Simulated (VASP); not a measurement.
# Se (Pm-3m) in VASP: single point with PBE0

Aim: the single point of Se with PBE0.

Program: VASP 6.6.1. These are calculated values, not measurements. Logs are shortened: lines on timing, memory, paths and dates and some standing lists are left out, and cuts for length are marked.

### Step 1. The cell of the first run

Symmetry: Pm-3m, No. 221, cubic system. The conventional cell has a = 2.811 Å, b = 2.811 Å, c = 2.811 Å, α = 90.00°, β = 90.00°, γ = 90.00°. Within 3.7 Å of Se (site symmetry m-3m) lie 6 Se at 2.81 Å.

This isn't the form of Se at room conditions, which is trigonal, of chains.

### Step 2. Single point, PBE0

POSCAR reads:

```
Se
1.0
    2.8105630200      0.0000000000      0.0000000000
    0.0000000000      2.8105630200      0.0000000000
    0.0000000000      0.0000000000      2.8105630200
Se
1
Direct
    0.0000000000      0.0000000000      0.0000000000
```

INCAR.step1 reads:

```
  PREC = Accurate
  ENCUT = 520
  EDIFF = 1E-5
  ISMEAR = -1
  SIGMA = 0.05
  LREAL = False
  LASPH = True
  NELM = 60
  ALGO = Normal
  ISIF = 2
  LWAVE = True
  LCHARG = False
  NBANDS = 9
  GGA = PE
```

INCAR.step2 reads:

```
  PREC = Accurate
  ENCUT = 520
  EDIFF = 1E-6
  ISMEAR = -1
  SIGMA = 0.05
  LREAL = False
  LASPH = True
  NELM = 60
  ALGO = Normal
  ISIF = 2
  LWAVE = False
  LCHARG = False
  GGA = PE
  LHFCALC = True
  AEXX = 0.25
  PRECFOCK = Normal
  NBANDS = 9
  ISTART = 1
```

KPOINTS reads:

```
Automatic mesh
0
Gamma
  5 5 5
```

Potentials or basis: VASP PAW PBE potentials, release 64 (Se).

The run is started by

```
$ cat potpaw_PBE.64/Se/POTCAR > POTCAR
$ cp INCAR.step1 INCAR
$ mpirun -np 1 vasp_std > vasp.out
$ cp INCAR.step2 INCAR
$ mpirun -np 1 vasp_std > vasp.out
```

OUTCAR:

```text
PREC = Accurate
   ENCUT = 520
   EDIFF = 1E-6
   ISMEAR = -1
   LREAL = False
   LASPH = True
   NELM = 60
   ISIF = 2
   GGA = PE
   LHFCALC = True
   AEXX = 0.25
   PRECFOCK = Normal
   ISTART = 1

 ion  position               nearest neighbor table
   1  0.000  0.000  0.000-

  LATTYP: Found a simple cubic cell.
 ALAT       =     2.8105630200

  Lattice vectors:

 A1 = (   2.8105630200,   0.0000000000,   0.0000000000)
 A2 = (   0.0000000000,   2.8105630200,   0.0000000000)
 A3 = (   0.0000000000,   0.0000000000,   2.8105630200)

Analysis of symmetry for initial positions (statically):
=====================================================================
 Subroutine PRICEL returns:
 Original cell was already a primitive cell.

 Routine SETGRP: Setting up the symmetry group for a
 simple cubic supercell.

 Subroutine GETGRP returns: Found 48 space group operations
 (whereof 48 operations were pure point group operations)
 out of a pool of 48 trial point group operations.

The static configuration has the point symmetry O_h .

Analysis of symmetry for dynamics (positions and initial velocities):
=====================================================================
 Subroutine PRICEL returns:
 Original cell was already a primitive cell.

 Routine SETGRP: Setting up the symmetry group for a
 simple cubic supercell.

 Subroutine GETGRP returns: Found 48 space group operations
 (whereof 48 operations were pure point group operations)
 out of a pool of 48 trial point group operations.

The dynamic configuration has the point symmetry O_h .

 Subroutine INISYM returns: Found 48 space group operations
 (whereof 48 operations are pure point group operations),
 and found     1 'primitive' translations

----------------------------------------------------------------------------------------

                                     Primitive cell

  volume of cell :      22.2014

  direct lattice vectors                    reciprocal lattice vectors
     2.810563020  0.000000000  0.000000000     0.355800597  0.000000000  0.000000000
     0.000000000  2.810563020  0.000000000     0.000000000  0.355800597  0.000000000
     0.000000000  0.000000000  2.810563020     0.000000000  0.000000000  0.355800597

  length of vectors
     2.810563020  2.810563020  2.810563020     0.355800597  0.355800597  0.355800597

  position of ions in fractional coordinates (direct lattice)
     0.000000000  0.000000000  0.000000000

  ion indices of the primitive-cell ions
   primitive index   ion index
                 1           1

----------------------------------------------------------------------------------------

 KPOINTS: Automatic mesh

Automatic generation of k-mesh.
 Grid dimensions read from file:
 generate k-points for:    5    5    5

 Generating k-lattice:

  Cartesian coordinates                     Fractional coordinates (reciprocal lattice)
     0.071160119  0.000000000  0.000000000     0.200000000  0.000000000  0.000000000
     0.000000000  0.071160119  0.000000000     0.000000000  0.200000000  0.000000000
     0.000000000  0.000000000  0.071160119     0.000000000  0.000000000  0.200000000

  Length of vectors
     0.071160119  0.071160119  0.071160119

  Shift w.r.t. Gamma in fractional coordinates (k-lattice)
     0.000000000  0.000000000  0.000000000

 Subroutine IBZKPT returns following result:
 ===========================================

 Found     10 irreducible k-points:

 Following reciprocal coordinates:
            Coordinates               Weight
  0.000000  0.000000  0.000000      1.000000
  0.200000  0.000000  0.000000      6.000000
  0.400000  0.000000  0.000000      6.000000
  0.200000  0.200000  0.000000     12.000000
  0.400000  0.200000  0.000000     24.000000
  0.400000  0.400000  0.000000     12.000000
  0.200000  0.200000  0.200000      8.000000
  0.400000  0.200000  0.200000     24.000000
  0.400000  0.400000  0.200000     24.000000
  0.400000  0.400000  0.400000      8.000000
   k-points           NKPTS =     10   k-points in BZ     NKDIM =    125   number of bands    NBANDS=      9
   number of dos      NEDOS =    301   number of ions     NIONS =      1
   total plane-waves  NPLWV =  13824
   dimension x,y,z NGX =    24 NGY =   24 NGZ =   24
   dimension x,y,z NGXF=    48 NGYF=   48 NGZF=   48
   ions per type =               1
   NGX,Y,Z   is equivalent  to a cutoff of  14.20, 14.20, 14.20 a.u.
   NGXF,Y,Z  is equivalent  to a cutoff of  28.39, 28.39, 28.39 a.u.
 SYSTEM =  unknown system
   PREC   = accura    normal or accurate (medium, high low for compatibility)
   ISTART =      1    job   : 0-new  1-cont  2-samecut
   ICHARG =      0    charge: 1-file 2-atom 10-const
   ISPIN  =      1    spin polarized calculation?
   LNONCOLLINEAR =      F non collinear calculations
   LSORBIT =      F    spin-orbit coupling
   LASPH  =      T    aspherical Exc in radial PAW
   ENCUT  =  520.0 eV  38.22 Ry    6.18 a.u.   5.23  5.23  5.23*2*pi/ulx,y,z
   NELM   =     60;   NELMIN=  2; NELMDL=  0     # of ELM steps
   EDIFF  = 0.1E-05   stopping-criterion for ELM
   LREAL  =      F    real-space projection
   EDIFFG = 0.1E-04   stopping-criterion for IOM
   NSW    =      0    number of steps for IOM
   IBRION =     -1    ionic relax: 0-MD 1-quasi-New 2-CG
   NFREE  =      0    steps in history (QN), initial steepest desc. (CG)
   ISIF   =      2    stress and relaxation
   ISYM   =      3    0-nonsym 1-usesym 2-fastsym
   POTIM  = 0.5000    time-step for ionic-motion
   TEBEG  =    0.0;   TEEND  =   0.0 temperature during run
   PSTRESS=    0.0 pullay stress
   NELECT =       6.0000    total number of electrons
   NUPDOWN=      -1.0000    fix difference up-down
   EMIN   =  10.00;   EMAX   =-10.00  energy-range for DOS
   EFERMI =   0.00;   METHOD = LEGACY
   ISMEAR =    -1;   SIGMA  =   0.05  broadening in eV -4-tet -1-fermi 0-gaus
   EFERMI_NEDOS =   21; number of points for ismear=-14 and -15
   IALGO  =     38    algorithm
   IMIX   =      1    mixing-type and parameters
     AMIX     =   0.40;   BMIX     =  1.00
     AMIX_MAG =   1.60;   BMIX_MAG =  1.00
  volume/ion in A,a.u.               =      22.20       149.82
  Fermi-wavevector in a.u.,A,eV,Ry     =   1.058438  2.000157 15.242472  1.120290
  Thomas-Fermi vector in A             =   2.193747
   LORBIT       =      0    0 simple, 1 ext, 2 COOP (PROOUT), +10 PAW based schemes
   GGA     = PE    functional components
   LHFCALC =     T    Hartree Fock is set to
   PRECFOCK=normal    Normal, Fast or Accurate (Low or Medium for compatibility)
   ENCUT4O =  -1.0   cutoff for four orbital integrals eV
   NKREDX  =     1    reduce k-point grid by
   NKREDY  =     1    reduce k-point grid by
   NKREDZ  =     1    reduce k-point grid by
   AEXX    =    0.2500 exact exchange contribution
   HFSCREEN=    0.0000 screening length (either q_TF or 0.3 A-1)
   HFSCREENC=   0.0000 screening length for correlation (either q_TF or 0.3 A-1)
   ENCUTFOCK=  -1.0 apply spherical cutoff to Coloumb kernel
   IVDW    =     0    specifies the selected vdW correction
   LEPSILON=     F    determine dielectric tensor
   LRPA    =     F    only Hartree local field effects (RPA)
 non-spin polarized calculation
  energy-cutoff  :      520.00
  volume of cell :       22.20
 maximum number of plane-waves:       619
 NGX is ok and might be reduce to    24

 number of electron       5.9999999 magnetization

 Free energy of the ion-electron system (eV)
  ---------------------------------------------------
  ext. energy  EPLUGINS =         0.00000000
  ---------------------------------------------------
  free energy    TOTEN  =        -4.33570705 eV

  energy without entropy =       -4.33019312  energy(sigma->0) =       -4.33295008

 E-fermi :   3.8491     XC(G=0):  -7.9282

 val. band max:        3.7291437575   @ k =   0.4000   0.2000   0.2000
 cond. band min:       4.8508279565   @ k =   0.4000   0.2000   0.2000
 fundamental gap:      1.1216841990
 Fermi energy:         3.8490645745

 k-point     1 :       0.0000    0.0000    0.0000
  band No.  band energies     occupation
      1     -13.7593      2.00000
      2       6.7081      0.00000
      3       6.7081      0.00000
      4       6.7081      0.00000
      5      13.3713      0.00000
      6      13.3713      0.00000
      7      13.6655      0.00000
      8      28.7741      0.00000
      9      28.7741      0.00000

 k-point     2 :       0.2000    0.0000    0.0000
  band No.  band energies     occupation
      1     -13.1378      2.00000
      2       1.4805      2.00000
      3       7.1980      0.00000
      4       7.1980      0.00000
      5      13.9702      0.00000
      6      14.3091      0.00000
      7      18.7990      0.00000
      8      23.8723      0.00000
      9      23.8723      0.00000

 k-point     3 :       0.4000    0.0000    0.0000
  band No.  band energies     occupation
      1     -11.7330      2.00000
      2      -3.0712      2.00000
      3       8.1730      0.00000
      4       8.1730      0.00000
      5      15.3479      0.00000
      6      16.4574      0.00000
      7      19.8701      0.00000
      8      20.1693      0.00000
      9      20.1693      0.00000

 k-point     4 :       0.2000    0.2000    0.0000
  band No.  band energies     occupation
      1     -12.5165      2.00000
      2       1.9844      2.00000
      3       2.1568      2.00000
      4       7.6952      0.00000
      5      14.7480      0.00000
      6      17.2743      0.00000
      7      19.7341      0.00000
      8      21.0726      0.00000
      9      23.9508      0.00000
[... 37 lines left out ...]
 k-point     8 :       0.4000    0.2000    0.2000
  band No.  band energies     occupation
      1     -10.4841      2.00000
      2      -1.8579      2.00000
      3       3.7291      1.83341
      4       4.8508      0.00000
      5      13.7947      0.00000
      6      15.4344      0.00000
      7      19.8460      0.00000
      8      21.5745      0.00000
      9      23.8490      0.00000

 k-point     9 :       0.4000    0.4000    0.2000
  band No.  band energies     occupation
      1      -9.0501      2.00000
      2      -0.6179      2.00000
      3      -0.5013      2.00000
      4       5.8187      0.00000
      5      10.3154      0.00000
      6      16.1111      0.00000
      7      16.5406      0.00000
      8      23.0138      0.00000
      9      23.7553      0.00000

 k-point    10 :       0.4000    0.4000    0.4000
  band No.  band energies     occupation
      1      -7.5598      2.00000
      2       0.5522      2.00000
      3       0.5522      2.00000
      4       0.8965      2.00000
      5      11.5799      0.00000
      6      12.4543      0.00000
      7      12.4543      0.00000
      8      18.3683      0.00000
      9      31.4664      0.00000

------------------------ aborting loop because EDIFF is reached ----------------------------------------

  FORCE on cell =-STRESS in cart. coord.  units (eV):
  Direction    XX          YY          ZZ          XY          YZ          ZX
  --------------------------------------------------------------------------------------
  -------------------------------------------------------------------------------------
  Total       -0.6040794     -0.6040794     -0.6040794     -0.0000000      0.0000000     -0.0000000
  in kB      -43.5937904    -43.5937904    -43.5937904     -0.0000000      0.0000000     -0.0000000
  external PRESSURE =     -43.5937904 kB  Pullay stress =       0.0000000 kB

 VOLUME and BASIS-vectors are now :
 -----------------------------------------------------------------------------
  energy-cutoff  :      520.00
  volume of cell :       22.20
      direct lattice vectors                 reciprocal lattice vectors
     2.810563020  0.000000000  0.000000000     0.355800597  0.000000000  0.000000000
     0.000000000  2.810563020  0.000000000     0.000000000  0.355800597  0.000000000
     0.000000000  0.000000000  2.810563020     0.000000000  0.000000000  0.355800597

 POSITION                                       TOTAL-FORCE (eV/Angst)
 -----------------------------------------------------------------------------------
      0.00000      0.00000      0.00000         0.000000      0.000000      0.000000
 -----------------------------------------------------------------------------------
    total drift:                               -0.000000     -0.000000      0.000000

  FREE ENERGIE OF THE ION-ELECTRON SYSTEM (eV)
  ---------------------------------------------------
  free  energy   TOTEN  =        -4.3357070460 eV

  energy  without entropy=       -4.3301931196  energy(sigma->0) =       -4.33295008
```

Run time: 27 s. Hardware: 1 thread of Intel Xeon Platinum 8488C (Sapphire Rapids), shared host; peak memory 0.14 GiB.

What came out:

| Quantity | Value |
| --- | --- |
| Free energy | -4.3357 eV |
| Pressure | -4.4 GPa |
| Band gap on the k mesh | zero (bands 3 and 4 overlap by 7.28 eV) |

Levels at points of the mesh, in eV from the Fermi level:
| k point | band 1 | band 2 | band 3 | band 4 | band 5 | band 6 | band 7 |
| --- | --- | --- | --- | --- | --- | --- | --- |
| (0.00, 0.00, 0.00) | -17.61 | 2.86 | 2.86 | 2.86 | 9.52 | 9.52 | 9.82 |

Caveat: the k points lie up to 0.45 Å⁻¹ apart, too coarse for converged energies and pressures of a metal; the PAW data sets were made with another functional, which shifts forces and pressure a little.

The gap in the log of VASP goes by the Fermi energy; the results here count the filled bands.